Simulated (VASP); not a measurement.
A run of VASP 6.6.1:

The input INCAR:

```
  PREC = Accurate
  ENCUT = 600
  EDIFF = 1E-6
  ISMEAR = 0
  SIGMA = 0.1
  LREAL = False
  LASPH = True
  NELM = 60
  ALGO = Normal
  ISIF = 3
  LWAVE = False
  LCHARG = False
  GGA = PE
  IBRION = 2
  NSW = 100
  EDIFFG = -0.01
```

The input KPOINTS:

```
regular mesh
0
Gamma
  8 8 8
```

POSCAR

```
HfW2S6
1.0
    0.0000000000      4.6693789900      4.6693789900
    4.6693789900      0.0000000000      4.6693789900
    4.6693789900      4.6693789900      0.0000000000
Hf W S
1 2 6
Direct
    0.0000000000      0.0000000000      0.0000000000
    0.7500000000      0.7500000000      0.7500000000
    0.2500000000      0.2500000000      0.2500000000
    0.5000000000      0.0000000000      0.0000000000
    0.0000000000      0.5000000000      0.5000000000
    0.0000000000      0.5000000000      0.0000000000
    0.5000000000      0.0000000000      0.5000000000
    0.0000000000      0.0000000000      0.5000000000
    0.5000000000      0.5000000000      0.0000000000
```

Potentials or basis: VASP PAW PBE potentials, release 64 (Hf_pv, W_sv, S).

Run with:

```sh
$ cat potpaw_PBE.64/Hf_pv/POTCAR potpaw_PBE.64/W_sv/POTCAR potpaw_PBE.64/S/POTCAR > POTCAR
$ mpirun -np 1 vasp_std > vasp.out
```

Hardware: 1 thread of Intel(R) Xeon(R) Platinum 8375C CPU @ 2.90GHz (Ice Lake), on a shared host.

Question: How long does it take, and how much memory?

Answer: It took 14 min on 1 thread of Intel(R) Xeon(R) Platinum 8375C CPU @ 2.90GHz (Ice Lake), on a shared host, peak memory 0.6 GiB. Counts: scf iterations 35, k points 29, ion steps 3.
